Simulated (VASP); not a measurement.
# CoO in VASP: single point with PBE

Aim: the single point of CoO with PBE.

All numbers are computed with VASP 6.6.1; they aren't measurements. Logs are shortened: lines on timing, memory, paths and dates and some standing lists are left out, and cuts for length are marked.

## (1) The cell of the first run

The cell holds a wire or tube with vacuum around it, 18 atoms: a = 13.200 Å, b = 13.500 Å, c = 3.649 Å, α = 90.00°, β = 90.00°, γ = 90.00°.

## (2) Single point, PBE, collinear spin, ferromagnetic start

INCAR reads:

```
PREC = Accurate
ENCUT = 520
EDIFF = 1E-6
ISMEAR = 0
SIGMA = 0.05
LREAL = Auto
LASPH = T
NELM = 150
ALGO = Normal
ISIF = 2
LWAVE = F
LCHARG = F
ISPIN = 2
MAGMOM = 2.74 2.74 2.74 2.74 2.74 2.74 2.74 2.74 2.74 0.35 0.35 0.35 0.35 0.35 0.35 0.35 0.35 0.35
LORBIT = 11
LMAXMIX = 4
GGA = PE
NBANDS = 86
KPAR = 4
```

KPOINTS reads:

```
regular mesh
0
Gamma
  1 1 13
```

POSCAR reads:

```
CoO
1.0
   13.2000000000      0.0000000000      0.0000000000
    0.0000000000     13.5000000000      0.0000000000
    0.0000000000      0.0000000000      3.6487534918
Co O
9 9
Direct
    0.5000000000      0.5000000000      0.0000000000
    0.5000000000      0.3263601665      0.5000000000
    0.5000000000      0.6736398335      0.5000000000
    0.3297116211      0.5000000000      0.5000000000
    0.6702883789      0.5000000000      0.5000000000
    0.3685817856      0.3656410974      0.0000000000
    0.3685817856      0.6343589026      0.0000000000
    0.6314182144      0.3656410974      0.0000000000
    0.6314182144      0.6343589026      0.0000000000
    0.2835764703      0.5000000000      0.0000000000
    0.7164235297      0.5000000000      0.0000000000
    0.3528722564      0.3379243011      0.5000000000
    0.3528722564      0.6620756989      0.5000000000
    0.6471277436      0.3379243011      0.5000000000
    0.6471277436      0.6620756989      0.5000000000
    0.5000000000      0.5000000000      0.5000000000
    0.5000000000      0.2847772167      0.0000000000
    0.5000000000      0.7152227833      0.0000000000
```

Potentials or basis: VASP PAW PBE potentials, release 64 (Co, O).

The run is started by

```bash
cat potpaw_PBE.64/Co/POTCAR potpaw_PBE.64/O/POTCAR > POTCAR
mpirun -np 4 vasp_std > vasp.out
```

OUTCAR:

```text
PREC = Accurate
   ENCUT = 520
   EDIFF = 1E-6
   ISMEAR = 0
   LREAL = Auto
   LASPH = T
   NELM = 150
   ISIF = 2
   ISPIN = 2
   LORBIT = 11
   GGA = PE

 ion  position               nearest neighbor table
   1  0.500  0.500  0.000-  16 1.82  16 1.82   8 2.51   9 2.51   6 2.51   7 2.51   4 2.89   4 2.89
                             5 2.89   5 2.89   3 2.97   3 2.97   2 2.97   2 2.97
   2  0.500  0.326  0.500-  17 1.91  17 1.91  12 1.95  14 1.95  16 2.34   8 2.57   6 2.57   8 2.57
                             6 2.57   1 2.97   1 2.97
   3  0.500  0.674  0.500-  18 1.91  18 1.91  13 1.95  15 1.95  16 2.34   9 2.57   7 2.57   9 2.57
                             7 2.57   1 2.97   1 2.97
   4  0.330  0.500  0.500-  10 1.92  10 1.92  13 2.21  12 2.21  16 2.25   7 2.62   6 2.62   7 2.62
                             6 2.62   1 2.89   1 2.89
   5  0.670  0.500  0.500-  11 1.92  11 1.92  15 2.21  14 2.21  16 2.25   9 2.62   8 2.62   9 2.62
                             8 2.62   1 2.89   1 2.89
   6  0.369  0.366  0.000-  12 1.87  12 1.87  17 2.05  10 2.13   1 2.51   2 2.57   2 2.57   4 2.62
                             4 2.62
   7  0.369  0.634  0.000-  13 1.87  13 1.87  18 2.05  10 2.13   1 2.51   3 2.57   3 2.57   4 2.62
                             4 2.62
   8  0.631  0.366  0.000-  14 1.87  14 1.87  17 2.05  11 2.13   1 2.51   2 2.57   2 2.57   5 2.62
                             5 2.62
   9  0.631  0.634  0.000-  15 1.87  15 1.87  18 2.05  11 2.13   1 2.51   3 2.57   3 2.57   5 2.62
                             5 2.62
  10  0.284  0.500  0.000-   4 1.92   4 1.92   7 2.13   6 2.13
  11  0.716  0.500  0.000-   5 1.92   5 1.92   9 2.13   8 2.13
  12  0.353  0.338  0.500-   6 1.87   6 1.87   2 1.95   4 2.21
  13  0.353  0.662  0.500-   7 1.87   7 1.87   3 1.95   4 2.21
  14  0.647  0.338  0.500-   8 1.87   8 1.87   2 1.95   5 2.21
  15  0.647  0.662  0.500-   9 1.87   9 1.87   3 1.95   5 2.21
  16  0.500  0.500  0.500-   1 1.82   1 1.82   5 2.25   4 2.25   3 2.34   2 2.34
  17  0.500  0.285  0.000-   2 1.91   2 1.91   8 2.05   6 2.05
  18  0.500  0.715  0.000-   3 1.91   3 1.91   9 2.05   7 2.05

  LATTYP: Found a simple orthorhombic cell.
 ALAT       =     3.6487534918
 B/A-ratio  =     3.6176738247
 C/A-ratio  =     3.6998936843

  Lattice vectors:

 A1 = (   0.0000000000,   0.0000000000,   3.6487534918)
 A2 = (  13.2000000000,   0.0000000000,   0.0000000000)
 A3 = (   0.0000000000,  13.5000000000,   0.0000000000)

Analysis of symmetry for initial positions (statically):
=====================================================================
 Subroutine PRICEL returns:
 Original cell was already a primitive cell.

 Routine SETGRP: Setting up the symmetry group for a
 simple orthorhombic supercell.

 Subroutine GETGRP returns: Found  8 space group operations
 (whereof  8 operations were pure point group operations)
 out of a pool of  8 trial point group operations.

The static configuration has the point symmetry D_2h.

Analysis of symmetry for dynamics (positions and initial velocities):
=====================================================================
 Subroutine PRICEL returns:
 Original cell was already a primitive cell.

 Routine SETGRP: Setting up the symmetry group for a
 simple orthorhombic supercell.

 Subroutine GETGRP returns: Found  8 space group operations
 (whereof  8 operations were pure point group operations)
 out of a pool of  8 trial point group operations.

The dynamic configuration has the point symmetry D_2h.

Analysis of structural, dynamic, and magnetic symmetry:
=====================================================================
 Subroutine PRICEL returns:
 Original cell was already a primitive cell.

 Routine SETGRP: Setting up the symmetry group for a
 simple orthorhombic supercell.

 Subroutine GETGRP returns: Found  8 space group operations
 (whereof  8 operations were pure point group operations)
 out of a pool of  8 trial point group operations.

The overall configuration has the point symmetry D_2h.

 Subroutine INISYM returns: Found  8 space group operations
 (whereof  8 operations are pure point group operations),
 and found     1 'primitive' translations

----------------------------------------------------------------------------------------

                                     Primitive cell

  volume of cell :     650.2079
[... 92 lines left out ...]
   NGXF,Y,Z  is equivalent  to a cutoff of  24.69, 24.63, 25.51 a.u.
 SYSTEM =  unknown system
   PREC   = accura    normal or accurate (medium, high low for compatibility)
   ISTART =      0    job   : 0-new  1-cont  2-samecut
   ICHARG =      2    charge: 1-file 2-atom 10-const
   ISPIN  =      2    spin polarized calculation?
   LNONCOLLINEAR =      F non collinear calculations
   LSORBIT =      F    spin-orbit coupling
   LASPH  =      T    aspherical Exc in radial PAW
   ENCUT  =  520.0 eV  38.22 Ry    6.18 a.u.  24.54 25.10  6.78*2*pi/ulx,y,z
   NELM   =    150;   NELMIN=  2; NELMDL= -5     # of ELM steps
   EDIFF  = 0.1E-05   stopping-criterion for ELM
   LREAL  =      T    real-space projection
   EDIFFG = 0.1E-04   stopping-criterion for IOM
   NSW    =      0    number of steps for IOM
   IBRION =     -1    ionic relax: 0-MD 1-quasi-New 2-CG
   NFREE  =      0    steps in history (QN), initial steepest desc. (CG)
   ISIF   =      2    stress and relaxation
   ISYM   =      2    0-nonsym 1-usesym 2-fastsym
   POTIM  = 0.5000    time-step for ionic-motion
   TEBEG  =    0.0;   TEEND  =   0.0 temperature during run
   PSTRESS=    0.0 pullay stress
   NELECT =     135.0000    total number of electrons
   NUPDOWN=      -1.0000    fix difference up-down
   EMIN   =  10.00;   EMAX   =-10.00  energy-range for DOS
   EFERMI =   0.00;   METHOD = LEGACY
   ISMEAR =     0;   SIGMA  =   0.05  broadening in eV -4-tet -1-fermi 0-gaus
   EFERMI_NEDOS =   21; number of points for ismear=-14 and -15
   IALGO  =     38    algorithm
   IMIX   =      4    mixing-type and parameters
     AMIX     =   0.40;   BMIX     =  1.00
     AMIX_MAG =   1.60;   BMIX_MAG =  1.00
  volume/ion in A,a.u.               =      36.12       243.77
  Fermi-wavevector in a.u.,A,eV,Ry     =   0.969398  1.831896 12.785830  0.939732
  Thomas-Fermi vector in A             =   2.099447
   LORBIT       =     11    0 simple, 1 ext, 2 COOP (PROOUT), +10 PAW based schemes
   GGA     = PE    functional components
   LHFCALC =     F    Hartree Fock is set to
   AEXX    =    0.0000 exact exchange contribution
   IVDW    =     0    specifies the selected vdW correction
   LEPSILON=     F    determine dielectric tensor
   LRPA    =     F    only Hartree local field effects (RPA)
 spin polarized calculation
 Gauss-broadening in eV      SIGMA  =   0.05
  energy-cutoff  :      520.00
  volume of cell :      650.21
 maximum number of plane-waves:     17523
 NGX is ok and might be reduce to    98

 number of electron     135.0000023 magnetization      20.0790504

 Free energy of the ion-electron system (eV)
  ---------------------------------------------------
  ext. energy  EPLUGINS =         0.00000000
  ---------------------------------------------------
  free energy    TOTEN  =      -116.00692799 eV

  energy without entropy =     -115.99011819  energy(sigma->0) =     -115.99852309

 E-fermi :  -1.9187     XC(G=0):  -4.2602

 val. band max:       -1.9208576885   @ k =   0.0000   0.0000   0.0000
 cond. band min:      -1.8955394104   @ k =   0.0000   0.0000   0.4615
 fundamental gap:      0.0253182781
 Fermi energy:        -1.9187371357

 spin component 1

 k-point     1 :       0.0000    0.0000    0.0000
  band No.  band energies     occupation
      1     -22.2437      1.00000
      2     -21.6991      1.00000
      3     -21.6192      1.00000
      4     -21.3738      1.00000
      5     -21.2178      1.00000
      6     -21.0097      1.00000
[... 563 lines left out ...]
     78      -1.8274      0.00489
     79      -1.2575      0.00000
 Fermi energy:        -1.9187371357

 spin component 2

 k-point     1 :       0.0000    0.0000    0.0000
  band No.  band energies     occupation
      1     -21.7437      1.00000
      2     -21.4090      1.00000
      3     -21.2139      1.00000
      4     -20.9758      1.00000
      5     -20.8467      1.00000
      6     -20.6598      1.00000
[... 563 lines left out ...]
     78      -0.2017      0.00000
     79       0.0167      0.00000
 [bands above 79 left out]

------------------------ aborting loop because EDIFF is reached ----------------------------------------

  FORCE on cell =-STRESS in cart. coord.  units (eV):
  Direction    XX          YY          ZZ          XY          YZ          ZX
  --------------------------------------------------------------------------------------
  -------------------------------------------------------------------------------------
  Total       -0.1357458     -0.3384971      0.2174178      0.0000000      0.0000000      0.0000000
  in kB       -0.3344912     -0.8340907      0.5357394      0.0000000      0.0000000      0.0000000
  external PRESSURE =      -0.2109475 kB  Pullay stress =       0.0000000 kB

 VOLUME and BASIS-vectors are now :
 -----------------------------------------------------------------------------
  energy-cutoff  :      520.00
  volume of cell :      650.21
      direct lattice vectors                 reciprocal lattice vectors
    13.200000000  0.000000000  0.000000000     0.075757576  0.000000000  0.000000000
     0.000000000 13.500000000  0.000000000     0.000000000  0.074074074  0.000000000
     0.000000000  0.000000000  3.648753492     0.000000000  0.000000000  0.274066199

 POSITION                                       TOTAL-FORCE (eV/Angst)
 -----------------------------------------------------------------------------------
      6.60000      6.75000      0.00000         0.000000      0.000000      0.000000
      6.60000      4.40586      1.82438         0.000000     -0.007090      0.000000
      6.60000      9.09414      1.82438         0.000000      0.007090     -0.000000
      4.35219      6.75000      1.82438        -0.012170      0.000000     -0.000000
      8.84781      6.75000      1.82438         0.012170      0.000000      0.000000
      4.86528      4.93615      0.00000        -0.025298     -0.016402      0.000000
[... 10 lines left out ...]
      6.60000      3.84449      0.00000         0.000000      0.015223      0.000000
      6.60000      9.65551      0.00000         0.000000     -0.015223      0.000000
 -----------------------------------------------------------------------------------
    total drift:                                0.000000     -0.000000     -0.000000

  FREE ENERGIE OF THE ION-ELECTRON SYSTEM (eV)
  ---------------------------------------------------
  free  energy   TOTEN  =      -116.0069279861 eV

  energy  without entropy=     -115.9901181857  energy(sigma->0) =     -115.99852309

 total charge

# of ion       s       p       d       tot
------------------------------------------
    1        0.450   0.502   7.309   8.261
    2        0.378   0.515   7.283   8.177
    3        0.378   0.515   7.283   8.177
    4        0.338   0.423   7.172   7.934
    5        0.338   0.423   7.172   7.934
    6        0.386   0.478   7.256   8.120
[... 10 lines left out ...]
   17        1.573   3.359   0.000   4.932
   18        1.573   3.359   0.000   4.932
--------------------------------------------------
tot         17.550  34.772  65.243 117.565

 magnetization (x)

# of ion       s       p       d       tot
------------------------------------------
    1        0.012  -0.025   2.068   2.055
    2        0.021   0.006   1.349   1.376
    3        0.021   0.006   1.349   1.376
    4        0.026   0.012   2.447   2.485
    5        0.026   0.012   2.447   2.485
    6        0.014   0.008   1.943   1.965
[... 10 lines left out ...]
   17        0.010   0.111   0.000   0.121
   18        0.010   0.111   0.000   0.121
--------------------------------------------------
tot          0.275   1.951  17.432  19.658
```

It took 27 min on 4 MPI ranks of AMD EPYC 9755, shared host; peak memory 1.2 GiB.

What came out:

```
Free energy                                           : -116.0069 eV
Largest force                                         : 0.034 eV/Å
Net moment                                            : 20.08 μB per cell
Site moments                                          : Co +2.06, +1.38, +2.48, +1.97 (each value once); O +0.32, +0.20, +0.34, +0.12 (each value once) μB
Valence electrons inside the program's atomic spheres : Co 8.26, 8.18, 7.93, 8.12 (each value once); O 4.93, 4.97, 5.00 (each value once)
```

Forces in eV/Å, atoms in the order of the input:
```
Co   0.000  0.000  0.000
Co   0.000 -0.007  0.000
Co   0.000  0.007  0.000
Co  -0.012  0.000  0.000
Co   0.012  0.000  0.000
Co  -0.025 -0.016  0.000
Co  -0.025  0.016  0.000
Co   0.025 -0.016  0.000
Co   0.025  0.016  0.000
O    0.034  0.000  0.000
O   -0.034  0.000  0.000
O   -0.009  0.012  0.000
O   -0.009 -0.012  0.000
O    0.009  0.012  0.000
O    0.009 -0.012  0.000
O    0.000  0.000  0.000
O    0.000  0.015  0.000
O    0.000 -0.015  0.000
```

Levels at points of the mesh, in eV from the Fermi level:
Spin up:
```
           k point  band 73  band 74  band 75  band 76  band 77  band 78  band 79  band 80  band 81  band 82
(0.00, 0.00, 0.00)    -0.85    -0.79    -0.67    -0.63    -0.53    -0.38    -0.25     0.19     0.23     1.87
```
Spin down:
```tsv
k point	band 53	band 54	band 55	band 56	band 57	band 58	band 59	band 60	band 61	band 62
(0.00, 0.00, 0.00)	-0.41	-0.29	-0.24	-0.21	-0.14	-0.09	0.00	0.08	0.28	0.43
```

Caveat: semilocal functionals often make such compounds metallic where correlation or magnetic order opens a gap, which also shifts bond lengths.
